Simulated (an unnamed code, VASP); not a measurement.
Hf2TaO3: VASP beside the unnamed code

```
CELL_PARAMETERS angstrom
2.64193 1.52532 3.84204
-2.64193 1.52532 3.84204
0.00000 -3.05064 3.84204
ATOMIC_POSITIONS crystal
Hf 0.78408 0.78408 0.78408
Hf 0.21592 0.21592 0.21592
Ta 0.50000 0.50000 0.50000
O 0.50000 0.00000 0.50000
O 0.50000 0.50000 0.00000
O 0.00000 0.50000 0.50000
```

Change from the starting cell: species swapped into the Ce2Fe3Rh type (R-3m, No. 166).

Alike in both runs: functional PBE; k mesh 6 × 6 × 6; occupations gaussian, width 0.1 eV; no spin polarisation.

The unnamed code relaxed the structure, and its values are those at the end. VASP's run is a single point on that final structure, the one shown.

|  | VASP | unnamed code |
| --- | --- | --- |
| version | VASP 6.6.1 | unnamed code |
| potentials or method | VASP PAW PBE potentials, release 64 (Hf_pv, Ta_pv, O) | scalar-relativistic, plane waves, PAW |
| plane-wave cutoff (eV) | 600 | 420 |
| valence electrons in the cell | 49 | 83 |

```tsv
	VASP	unnamed code	unnamed code less VASP
gap on the k mesh at the Fermi level (eV)	none	none	-
pressure (GPa)	-1.2	0.0	+1.28
rms of the force components (eV/Å)	0.089	0.009	-0.0798
```

A gap of «none» marks a metal or a gap that the smearing closes. VASP's potentials hold 49 valence electrons a cell and the unnamed code's 83, so a difference there can come from the potentials and not from the codes.

Spin-orbit coupling is off throughout.

How long it took:

|  | VASP | unnamed code |
| --- | --- | --- |
| wall time | not given | 5.7 min |
| run on | 1 core | 1 thread |
| processor | virtual AMD Turin | AMD EPYC (Zen 3) |
| launch command | `mpirun -np 1 vasp_std > vasp.out` | `dft run input.yaml --threads 1 --pin off --max-ram 2560MiB --backend cpu --events-out ev --progress --plain --runs-dir out` |

Each time is that of a single run on a host shared with other jobs, which can slow it. The unnamed code's time covers its whole relaxation, of 17 steps. The unnamed code was a development build.
